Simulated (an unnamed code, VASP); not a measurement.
# Ge2H5: VASP beside the unnamed code

```
Ge H
1.0
    12.70000    0.00000    0.00000
     0.00000   13.00000    0.00000
     0.00000    0.00000   13.30000
Ge H
4 10
Direct
  0.38880 0.60881 0.60636
  0.50219 0.50214 0.50209
  0.61138 0.39137 0.60636
  0.61138 0.60881 0.39382
  0.45657 0.67830 0.67428
  0.31817 0.67804 0.54091
  0.31817 0.54184 0.67402
  0.43177 0.43335 0.43485
  0.54283 0.32237 0.67402
  0.68225 0.32237 0.54091
  0.68251 0.45757 0.67428
  0.54284 0.67804 0.32637
  0.68252 0.67830 0.45852
  0.68225 0.54185 0.32637
```

Alike in both runs: functional PBE; k mesh 1 × 1 × 1; occupations gaussian, width 0.05 eV; no spin polarisation.

The unnamed code relaxed the structure, and its values are those at the end. VASP's run is a single point on that final structure, the one shown.

|  | VASP | unnamed code |
| --- | --- | --- |
| version | VASP 6.6.1 | unnamed code |
| potentials or method | VASP PAW PBE potentials, release 64 (Ge_d, H) | scalar-relativistic, plane waves, PAW |
| plane-wave cutoff (eV) | 520 | 420 |
| valence electrons in the cell | 66 | 66 |

```tsv
	VASP	unnamed code	unnamed code less VASP
gap on the k mesh at the Fermi level (eV)	5.26	5.25	-0.006
rms of the force components (eV/Å)	0.022	0.007	-0.0145
```

The unnamed code's warnings: xc potential rough in thin density.

Cost of the runs:

|  | VASP | unnamed code |
| --- | --- | --- |
| wall time | not given | 15 s |
| run on | 1 core | 4 threads |
| processor | Intel Xeon Platinum 8124M (Skylake/Cascade Lake) | Arm Neoverse V1 |
| launch command | `mpirun -np 1 vasp_gam > vasp.out` | `dft run input.yaml --threads 4 --pin off --max-ram 11264MiB --backend cpu --events-out ev --progress --plain --runs-dir out` |

Each time is that of a single run on a shared host, so it is rough. The unnamed code's time covers its whole relaxation, of 4 steps. The unnamed code was a development build. These times show the scale of the cost.
